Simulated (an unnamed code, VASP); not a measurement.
Nb: VASP beside the unnamed code

The input INCAR:

```
PREC = Accurate ; ENCUT = 520
EDIFF = 1E-6 ; ISMEAR = -1
SIGMA = 0.08 ; LREAL = F
LASPH = T ; NELM = 80
ALGO = Normal ; ISIF = 2
LWAVE = F ; LCHARG = T
LDIPOL = T ; IDIPOL = 3
DIPOL = 0.5 0.5 0.500 ; GGA = PE
LELF = T ; LVHAR = T
LVACPOTAV = T ; NBANDS = 26
```

The input KPOINTS:

```
Automatic mesh
0
Gamma
  9 9 1
```

The input POSCAR:

```
Nb
1.0
    4.6833292383      0.0000000000      0.0000000000
   -2.3416646191      4.0558820946      0.0000000000
    0.0000000000      0.0000000000     17.9120000000
Nb
3
Direct
    0.1666666667      0.3333333333      0.4718290139
    0.5000000000      1.0000000000      0.4999999986
    0.8333333333      0.6666666667      0.5281709873
```

Input for the unnamed code:

```yaml
crystal:
  lattice:
    - [4.6833292383, 0.0, 0.0]
    - [-2.3416646191, 4.0558820946, 0.0]
    - [0.0, 0.0, 17.912]
  atoms:
    - { symbol: Nb, position: [0.1666666667, 0.3333333333, 0.4718290139] }
    - { symbol: Nb, position: [0.5, 1.0, 0.4999999986] }
    - { symbol: Nb, position: [0.8333333333, 0.6666666667, 0.5281709873] }
kpoints:
  mp_grid: { grid: [9, 9, 1] }
scf:
  occupations: { method: fermi_dirac, width: 0.08 }
hamiltonian:
  xc: pbe
  pseudopotentials:
    kind: all_electron
    lapw: { basis_error: 0.001 }
    relativity: none
output:
  forces: true
  stress: true
  eigenvalues: true
efield:
  axis: 3
  amplitude: 0
  dipole_correction: true
```

Alike in both runs: task single point; functional PBE; k mesh 9 × 9 × 1; occupations fermi-dirac, width 0.08 eV; no spin polarisation.

|  | VASP | unnamed code |
| --- | --- | --- |
| version | VASP 6.6.1 | unnamed code |
| potentials or method | VASP PAW PBE potentials, release 64 (Nb_sv), cutoff 520 eV | all-electron LAPW, non-relativistic |

The unnamed code gave:

```
rms of the force components (eV/Å) : 0.020
```

Q: What did VASP give for the same quantities?

A: rms of the force components (eV/Å): 0.005.

Atom by atom the forces differ by 0.015 eV/Å (rms over components). The unnamed code ran all-electron here, and VASP with PAW potentials.

Time and hardware:

|  | VASP | unnamed code |
| --- | --- | --- |
| wall time | not given | 104 s |
| run on | 1 core | 1 thread |
| processor | Intel Xeon 6975P-C (Granite Rapids) | Arm Neoverse V1 |
| launch command | `mpirun -np 1 vasp_std > vasp.out` | `dft run input.yaml --threads 1 --pin off --max-ram 3584MiB --backend cpu --events-out ev --progress --plain --runs-dir out` |

Each time is that of a single run on a shared host, so it is rough. A run may also have computed things that aren't shown. The unnamed code was a development build.
